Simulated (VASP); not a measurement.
**HfN: single point with PBE**

HfN:

```
Hf N
1.0
     0.00000    2.25000    2.25000
     2.25000    0.00000    2.25000
     2.25000    2.25000    0.00000
Hf N
1 1
Direct
  0.00000 0.00000 0.00000
  0.50000 0.50000 0.50000
```

```yaml
Program: VASP 6.6.1
Task: single point
Functional: PBE
Potentials_or_basis: VASP PAW PBE potentials, release 64 (Hf_pv, N)
Cutoff: 600 eV
k_mesh: 8 × 8 × 8
Occupations: gaussian, width 0.1 eV
Spin: no spin polarisation
Dipole_correction: no
Further_INCAR_settings: ALGO = Normal; EDIFF = 1e-06; NBANDS = 14
```

| Item | Value |
| --- | --- |
| Pressure | 6.6 GPa |
| Band gap on the k mesh | zero (an odd number of electrons rules out a gap without spin polarisation) |

Levels at points of the mesh, in eV from the Fermi level:
| k point | band 5 | band 6 | band 7 | band 8 | band 9 | band 10 | band 11 | band 12 |
| --- | --- | --- | --- | --- | --- | --- | --- | --- |
| (0.00, 0.00, 0.00) | -3.03 | -3.03 | -3.03 | -0.35 | -0.35 | -0.35 | 1.92 | 2.00 |
| (0.50, 0.00, 0.00) | -8.95 | -6.23 | -6.23 | 3.34 | 3.77 | 3.77 | 4.50 | 8.99 |
| (0.50, 0.50, 0.00) | -5.40 | -3.86 | -3.69 | -3.69 | 4.16 | 5.62 | 5.62 | 5.74 |

Run time: 10 s on 1 thread of Intel Xeon 8481C, with other jobs on the host, peak memory 0.16 GiB.

Caveat: the cell stands under pressure; spin-orbit coupling is left out, which moves the levels of the heavy elements; an odd number of electrons without spin polarisation forces a metal; a magnetic or distorted state may lie lower.
